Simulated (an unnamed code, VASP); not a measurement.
## Two plane-wave programs on ScAlN2

```
N Al Sc
1.0
    -4.27852   -4.28525    0.00349
    -0.00353    4.28529    4.27859
    -4.25595    4.26618   -4.25595
N Al Sc
12 6 6
Direct
  0.16606 0.33357 0.85028
  0.66530 0.33429 0.84895
  0.50189 0.49769 0.49491
  0.99488 0.50473 0.49003
  0.32674 0.67285 0.15478
  0.83930 0.66028 0.16086
  0.16530 0.83429 0.84894
  0.66604 0.83356 0.85029
  0.49489 0.00473 0.49003
  0.00189 0.99770 0.49492
  0.33929 0.16028 0.16086
  0.82675 0.17285 0.15477
  0.49770 0.00188 0.00444
  0.00127 0.99832 0.99958
  0.66594 0.33366 0.33030
  0.50127 0.49831 0.99958
  0.99770 0.50187 0.00445
  0.16595 0.83366 0.33028
  0.83172 0.16783 0.67017
  0.33253 0.16704 0.67145
  0.16598 0.33363 0.32141
  0.83255 0.66705 0.67146
  0.33173 0.66783 0.67018
  0.66598 0.83363 0.32141
```

Alike in both runs: task relaxation of cell and atoms; functional PBEsol; k mesh 3 × 3 × 3; occupations gaussian, width 0.1 eV; no spin polarisation.

|  | VASP | unnamed code |
| --- | --- | --- |
| version | VASP 6.6.1 | unnamed code |
| potentials or method | VASP PAW PBE potentials, release 64 (N, Al, Sc_sv), cutoff 600 eV | scalar-relativistic, plane waves, PAW |
| valence electrons in the cell | 144 | 144 |

The unnamed code gave:

* gap on the k mesh at the Fermi level, each at its own relaxed structure (eV): 0.67
* relaxed volume (Å³/atom): 9.77
* relaxed cell length with the largest relative difference (Å): 7.378

Question: Which values does VASP return?

Answer: gap on the k mesh at the Fermi level, each at its own relaxed structure (eV): 0.64; relaxed volume (Å³/atom): 9.79; relaxed cell length with the largest relative difference (Å): 7.385.

VASP's potentials were made for PBE, not for PBEsol. The unnamed code's warnings: displaced walk ended near start symmetry, relaxation start displaced.

How long it took:

|  | VASP | unnamed code |
| --- | --- | --- |
| wall time | not given | 49 s |
| run on | 1 core | 4 threads |
| processor | Intel Xeon 6975P-C (Granite Rapids) | Arm Neoverse V2 |
| launch command | `mpirun -np 1 vasp_std > vasp.out` | `dft run input.yaml --threads 4 --pin off --max-ram 9216MiB --backend cpu --events-out ev --progress --plain --runs-dir out` |

Each time is that of a single run on a shared host, so it is rough. The unnamed code's time covers its whole relaxation, of 4 steps. The unnamed code was a development build.
